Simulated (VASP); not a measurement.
# TlGa (P-6m2) in VASP: notebook

The runs below take TlGa through single point, relaxation of cell and atoms, with PBE.

Program: VASP 6.6.1. These are calculated values, not measurements. Logs are shortened: lines on timing, memory, paths and dates and some standing lists are left out, and cuts for length are marked.

## Step 1: The cell of the first run

The structure is hexagonal, space group P-6m2 (No. 187). Conventional cell: a = 3.288 Å, b = 3.288 Å, c = 5.477 Å, α = 90.00°, β = 90.00°, γ = 120.00°. Tl (site symmetry -6m2) has 6 Tl at 3.29 Å and 6 Ga at 3.33 Å within 4.3 Å. Within 4.3 Å of Ga (site symmetry -6m2) lie 6 Ga at 3.29 Å and 6 Tl at 3.33 Å.

The cell was generated, and may not be a known phase.

## Step 2: Single point, PBE

The input, INCAR:

```
  PREC = Accurate
  ENCUT = 520
  EDIFF = 1E-6
  ISMEAR = 0
  SIGMA = 0.1
  LREAL = F
  LASPH = T
  NELM = 100
  ALGO = Fast
  ISIF = 2
  LWAVE = F
  LCHARG = F
  GGA = PE
  NBANDS = 20
```

The input, KPOINTS:

```
regular mesh
0
Gamma
  6 6 4
```

The input, POSCAR:

```
TlGa
1.0
    3.2881582544      0.0000000000      0.0000000000
   -1.6440791272      2.8476285800      0.0000000000
    0.0000000000      0.0000000000      5.4767573140
Tl Ga
1 1
Direct
    0.3333333333      0.6666666667      0.5000000000
    0.0000000000      0.0000000000      0.0000000000
```

Potentials or basis: VASP PAW PBE potentials, release 64 (Tl_d, Ga_d).

Started as:

```
cat potpaw_PBE.64/Tl_d/POTCAR potpaw_PBE.64/Ga_d/POTCAR > POTCAR
mpirun -np 1 vasp_std > vasp.out
```

OUTCAR:

```text
PREC = Accurate
   ENCUT = 520
   EDIFF = 1E-6
   ISMEAR = 0
   LREAL = F
   LASPH = T
   NELM = 100
   ISIF = 2
   GGA = PE

 ion  position               nearest neighbor table
   1  0.333  0.667  0.500-   2 3.33   2 3.33   2 3.33   2 3.33   2 3.33   2 3.33
   2  0.000  0.000  0.000-   1 3.33   1 3.33   1 3.33   1 3.33   1 3.33   1 3.33

  LATTYP: Found a hexagonal cell.
 ALAT       =     3.2881582544
 C/A-ratio  =     1.6656002815

  Lattice vectors:

 A1 = (   3.2881582544,   0.0000000000,   0.0000000000)
 A2 = (  -1.6440791272,   2.8476285800,   0.0000000000)
 A3 = (   0.0000000000,   0.0000000000,   5.4767573140)

Analysis of symmetry for initial positions (statically):
=====================================================================
 Subroutine PRICEL returns:
 Original cell was already a primitive cell.

 Routine SETGRP: Setting up the symmetry group for a
 hexagonal supercell.

 Subroutine GETGRP returns: Found 12 space group operations
 (whereof 12 operations were pure point group operations)
 out of a pool of 24 trial point group operations.

The static configuration has the point symmetry D_3h.

Analysis of symmetry for dynamics (positions and initial velocities):
=====================================================================
 Subroutine PRICEL returns:
 Original cell was already a primitive cell.

 Routine SETGRP: Setting up the symmetry group for a
 hexagonal supercell.

 Subroutine GETGRP returns: Found 12 space group operations
 (whereof 12 operations were pure point group operations)
 out of a pool of 24 trial point group operations.

The dynamic configuration has the point symmetry D_3h.

 Subroutine INISYM returns: Found 12 space group operations
 (whereof 12 operations are pure point group operations),
 and found     1 'primitive' translations

----------------------------------------------------------------------------------------

                                     Primitive cell

  volume of cell :      51.2814

  direct lattice vectors                    reciprocal lattice vectors
     3.288158254  0.000000000  0.000000000     0.304121615  0.175584697  0.000000000
    -1.644079127  2.847628580  0.000000000     0.000000000  0.351169393  0.000000000
     0.000000000  0.000000000  5.476757314     0.000000000  0.000000000  0.182589796

  length of vectors
     3.288158254  3.288158254  5.476757314     0.351169393  0.351169393  0.182589796

  position of ions in fractional coordinates (direct lattice)
     0.333333333  0.666666667  0.500000000
     0.000000000  0.000000000  0.000000000

  ion indices of the primitive-cell ions
   primitive index   ion index
                 1           1
                 2           2

----------------------------------------------------------------------------------------

 KPOINTS: regular mesh

Automatic generation of k-mesh.
 Grid dimensions read from file:
 generate k-points for:    6    6    4

 Generating k-lattice:

  Cartesian coordinates                     Fractional coordinates (reciprocal lattice)
     0.050686936  0.029264116  0.000000000     0.166666667  0.000000000  0.000000000
     0.000000000  0.058528232  0.000000000     0.000000000  0.166666667  0.000000000
     0.000000000  0.000000000  0.045647449     0.000000000  0.000000000  0.250000000

  Length of vectors
     0.058528232  0.058528232  0.045647449

  Shift w.r.t. Gamma in fractional coordinates (k-lattice)
     0.000000000  0.000000000  0.000000000

 Subroutine IBZKPT returns following result:
 ===========================================

 Found     21 irreducible k-points:

 Following reciprocal coordinates:
            Coordinates               Weight
  0.000000  0.000000  0.000000      1.000000
  0.166667  0.000000  0.000000      6.000000
  0.333333 -0.000000  0.000000      6.000000
  0.500000  0.000000  0.000000      3.000000
  0.166667  0.166667  0.000000      6.000000
  0.333333  0.166667  0.000000     12.000000
[... 13 lines left out ...]
  0.333333  0.166667  0.500000     12.000000
  0.333333  0.333333  0.500000      2.000000
   k-points           NKPTS =     21   k-points in BZ     NKDIM =     21   number of bands    NBANDS=     20
   number of dos      NEDOS =    301   number of ions     NIONS =      2
   total plane-waves  NPLWV =  24192
   dimension x,y,z NGX =    24 NGY =   24 NGZ =   42
   dimension x,y,z NGXF=    48 NGYF=   48 NGZF=   84
   ions per type =               1   1
   NGX,Y,Z   is equivalent  to a cutoff of  12.13, 12.13, 12.75 a.u.
   NGXF,Y,Z  is equivalent  to a cutoff of  24.27, 24.27, 25.50 a.u.
 SYSTEM =  unknown system
   PREC   = accura    normal or accurate (medium, high low for compatibility)
   ISTART =      0    job   : 0-new  1-cont  2-samecut
   ICHARG =      2    charge: 1-file 2-atom 10-const
   ISPIN  =      1    spin polarized calculation?
   LNONCOLLINEAR =      F non collinear calculations
   LSORBIT =      F    spin-orbit coupling
   LASPH  =      T    aspherical Exc in radial PAW
   ENCUT  =  520.0 eV  38.22 Ry    6.18 a.u.   6.11  6.11 10.18*2*pi/ulx,y,z
   NELM   =    100;   NELMIN=  2; NELMDL= -5     # of ELM steps
   EDIFF  = 0.1E-05   stopping-criterion for ELM
   LREAL  =      F    real-space projection
   EDIFFG = 0.1E-04   stopping-criterion for IOM
   NSW    =      0    number of steps for IOM
   IBRION =     -1    ionic relax: 0-MD 1-quasi-New 2-CG
   NFREE  =      0    steps in history (QN), initial steepest desc. (CG)
   ISIF   =      2    stress and relaxation
   ISYM   =      2    0-nonsym 1-usesym 2-fastsym
   POTIM  = 0.5000    time-step for ionic-motion
   TEBEG  =    0.0;   TEEND  =   0.0 temperature during run
   PSTRESS=    0.0 pullay stress
   NELECT =      26.0000    total number of electrons
   NUPDOWN=      -1.0000    fix difference up-down
   EMIN   =  10.00;   EMAX   =-10.00  energy-range for DOS
   EFERMI =   0.00;   METHOD = LEGACY
   ISMEAR =     0;   SIGMA  =   0.10  broadening in eV -4-tet -1-fermi 0-gaus
   EFERMI_NEDOS =   21; number of points for ismear=-14 and -15
   IALGO  =     68    algorithm
   IMIX   =      4    mixing-type and parameters
     AMIX     =   0.40;   BMIX     =  1.00
     AMIX_MAG =   1.60;   BMIX_MAG =  1.00
  volume/ion in A,a.u.               =      25.64       173.03
  Fermi-wavevector in a.u.,A,eV,Ry     =   1.305407  2.466862 23.185534  1.704089
  Thomas-Fermi vector in A             =   2.436279
   LORBIT       =      0    0 simple, 1 ext, 2 COOP (PROOUT), +10 PAW based schemes
   GGA     = PE    functional components
   LHFCALC =     F    Hartree Fock is set to
   AEXX    =    0.0000 exact exchange contribution
   IVDW    =     0    specifies the selected vdW correction
   LEPSILON=     F    determine dielectric tensor
   LRPA    =     F    only Hartree local field effects (RPA)
 non-spin polarized calculation
 RMM-DIIS sequential band-by-band and
 Gauss-broadening in eV      SIGMA  =   0.10
  energy-cutoff  :      520.00
  volume of cell :       51.28
 maximum number of plane-waves:      1404
   NGX = 13   NGY = 13   NGZ = 21

 number of electron      26.0000007 magnetization

 Free energy of the ion-electron system (eV)
  ---------------------------------------------------
  ext. energy  EPLUGINS =         0.00000000
  ---------------------------------------------------
  free energy    TOTEN  =        -4.87967311 eV

  energy without entropy =       -4.87562749  energy(sigma->0) =       -4.87765030

 E-fermi :   5.3365     XC(G=0): -10.1684

 val. band max:        5.3248055669   @ k =   0.3333   0.3333   0.2500
 cond. band min:       5.3418828425   @ k =   0.3333   0.3333   0.5000
 fundamental gap:      0.0170772756
 Fermi energy:         5.3364717644

 k-point     1 :       0.0000    0.0000    0.0000
  band No.  band energies     occupation
      1      -9.4053      2.00000
      2      -9.3597      2.00000
      3      -9.3597      2.00000
      4      -9.3222      2.00000
      5      -9.3222      2.00000
      6      -6.4001      2.00000
[... 12 lines left out ...]
     19      16.1411      0.00000
     20      18.1764      0.00000

 k-point     2 :       0.1667    0.0000    0.0000
  band No.  band energies     occupation
      1      -9.3934      2.00000
      2      -9.3620      2.00000
      3      -9.3376      2.00000
      4      -9.3360      2.00000
      5      -9.3259      2.00000
      6      -6.3299      2.00000
[... 12 lines left out ...]
     19      16.0699      0.00000
     20      17.6307      0.00000

 k-point     3 :       0.3333   -0.0000    0.0000
  band No.  band energies     occupation
      1      -9.4010      2.00000
      2      -9.3681      2.00000
      3      -9.3379      2.00000
      4      -9.3334      2.00000
      5      -9.2879      2.00000
      6      -6.4671      2.00000
[... 12 lines left out ...]
     19      14.4879      0.00000
     20      16.7881      0.00000

 k-point     4 :       0.5000    0.0000    0.0000
  band No.  band energies     occupation
      1      -9.4105      2.00000
      2      -9.3832      2.00000
      3      -9.3371      2.00000
      4      -9.3214      2.00000
      5      -9.2636      2.00000
      6      -6.5473      2.00000
[... 12 lines left out ...]
     19      13.7727      0.00000
     20      16.3018      0.00000

 k-point     5 :       0.1667    0.1667    0.0000
  band No.  band energies     occupation
      1      -9.3732      2.00000
      2      -9.3676      2.00000
      3      -9.3576      2.00000
      4      -9.3344      2.00000
      5      -9.3020      2.00000
      6      -6.2730      2.00000
[... 12 lines left out ...]
     19      15.3637      0.00000
     20      17.4654      0.00000
[... 284 lines left out ...]
      6      -6.5494      2.00000
[... 12 lines left out ...]
     19      13.7296      0.00000
     20      14.6871      0.00000

 k-point    19 :       0.1667    0.1667    0.5000
  band No.  band energies     occupation
      1      -9.3719      2.00000
      2      -9.3670      2.00000
      3      -9.3609      2.00000
      4      -9.3330      2.00000
      5      -9.3020      2.00000
      6      -6.2724      2.00000
[... 12 lines left out ...]
     19      17.1263      0.00000
     20      18.3706      0.00000

 k-point    20 :       0.3333    0.1667    0.5000
  band No.  band energies     occupation
      1      -9.3800      2.00000
      2      -9.3792      2.00000
      3      -9.3432      2.00000
      4      -9.3326      2.00000
      5      -9.2824      2.00000
      6      -6.3474      2.00000
[... 12 lines left out ...]
     19      15.9829      0.00000
     20      16.6287      0.00000

 k-point    21 :       0.3333    0.3333    0.5000
  band No.  band energies     occupation
      1      -9.3695      2.00000
      2      -9.3621      2.00000
      3      -9.3386      2.00000
      4      -9.3219      2.00000
      5      -9.3199      2.00000
      6      -6.0968      2.00000
[... 12 lines left out ...]
     19      15.9090      0.00000
     20      16.6032      0.00000

------------------------ aborting loop because EDIFF is reached ----------------------------------------

  FORCE on cell =-STRESS in cart. coord.  units (eV):
  Direction    XX          YY          ZZ          XY          YZ          ZX
  --------------------------------------------------------------------------------------
  -------------------------------------------------------------------------------------
  Total        0.0592580      0.0592580      0.0132557      0.0000000      0.0000000      0.0000000
  in kB        1.8513902      1.8513902      0.4141470      0.0000000      0.0000000      0.0000000
  external PRESSURE =       1.3723091 kB  Pullay stress =       0.0000000 kB

 VOLUME and BASIS-vectors are now :
 -----------------------------------------------------------------------------
  energy-cutoff  :      520.00
  volume of cell :       51.28
      direct lattice vectors                 reciprocal lattice vectors
     3.288158254  0.000000000  0.000000000     0.304121615  0.175584697  0.000000000
    -1.644079127  2.847628580  0.000000000     0.000000000  0.351169393  0.000000000
     0.000000000  0.000000000  5.476757314     0.000000000  0.000000000  0.182589796

 POSITION                                       TOTAL-FORCE (eV/Angst)
 -----------------------------------------------------------------------------------
     -0.00000      1.89842      2.73838         0.000000      0.000000      0.000000
      0.00000      0.00000      0.00000         0.000000      0.000000      0.000000
 -----------------------------------------------------------------------------------
    total drift:                                0.000000     -0.000000     -0.000000

  FREE ENERGIE OF THE ION-ELECTRON SYSTEM (eV)
  ---------------------------------------------------
  free  energy   TOTEN  =        -4.8796731139 eV

  energy  without entropy=       -4.8756274928  energy(sigma->0) =       -4.87765030
```

It took 50 s on 1 thread of Intel Xeon 8259CL, shared host; peak memory 0.14 GiB.

What came out:

| Quantity | Value |
| --- | --- |
| Free energy | -4.8797 eV |
| Pressure | 0.1 GPa |
| Band gap on the k mesh | zero (bands 13 and 14 overlap by 5.26 eV) |

Caveat: the k points lie up to 0.37 Å⁻¹ apart, too coarse for converged energies and pressures of a metal; spin-orbit coupling is left out, which moves the levels of the heavy elements.

## Step 3: Single point, PBE

This run uses another cell than the first one, of 33.89 Å³/atom.

The input, INCAR:

```
SYSTEM = TlGa
ALGO = Fast
EDIFF = 1E-6
ENCUT = 520
GGA = PE
ISIF = 2
ISMEAR = 0
LASPH = .True.
LCHARG = .True.
LELF = .True.
LREAL = .False.
LVHAR = .True.
LWAVE = .False.
NBANDS = 20
NELM = 80
PREC = Accurate
SIGMA = 0.1
```

The input, KPOINTS:

```
k-points
0
Gamma
  6 6 4
  0 0 0
```

The input, POSCAR:

```
TlGa
1.0
    3.6521389600      0.0000000000      0.0000000000
   -1.8260694800      3.1628451200      0.0000000000
    0.0000000000      0.0000000000      5.8682937400
Tl Ga
1 1
Direct
    0.3333333300      0.6666666700      0.5000000000
    0.0000000000      0.0000000000      0.0000000000
```

Potentials or basis: VASP PAW PBE potentials, release 64 (Tl_d, Ga_d).

Started as:

```
cat potpaw_PBE.64/Tl_d/POTCAR potpaw_PBE.64/Ga_d/POTCAR > POTCAR
mpirun -np 1 vasp_std > vasp.out
```

Run time: 66 s. Hardware: 1 thread of Intel Xeon 8259CL, shared host; peak memory 0.17 GiB.

The run converged. Its results:

```yaml
Free_energy: -4.5602 eV
Pressure: -4.7 GPa
Band_gap_on_the_k_mesh: zero (bands 13 and 14 overlap by 3.93 eV)
```

Stress tensor (GPa, compression positive):
```
-5.02  0.00  0.00
 0.00 -5.02  0.00
 0.00  0.00 -4.06
```

Levels at points of the mesh, in eV from the Fermi level:
| k point | band 9 | band 10 | band 11 | band 12 | band 13 | band 14 | band 15 | band 16 | band 17 | band 18 |
| --- | --- | --- | --- | --- | --- | --- | --- | --- | --- | --- |
| (0.00, 0.00, 0.00) | -11.22 | -11.22 | -8.45 | -4.93 | -2.05 | 5.83 | 5.83 | 8.01 | 8.01 | 8.05 |
| (0.50, 0.00, 0.00) | -11.22 | -11.13 | -5.36 | -4.24 | -0.83 | 0.45 | 1.15 | 3.00 | 3.29 | 6.48 |
| (0.00, 0.00, 0.50) | -11.22 | -11.22 | -7.70 | -6.90 | 2.32 | 2.51 | 6.05 | 6.05 | 7.87 | 7.87 |
| (0.50, 0.00, 0.50) | -11.21 | -11.13 | -4.85 | -4.35 | -1.71 | -1.55 | 4.11 | 4.36 | 4.90 | 5.09 |

Caveat: the cell stands under tension; spin-orbit coupling is left out, which moves the levels of the heavy elements.

(Part 1 of 3 ends here.)

The gap in the log of VASP goes by the Fermi energy; the results here count the filled bands.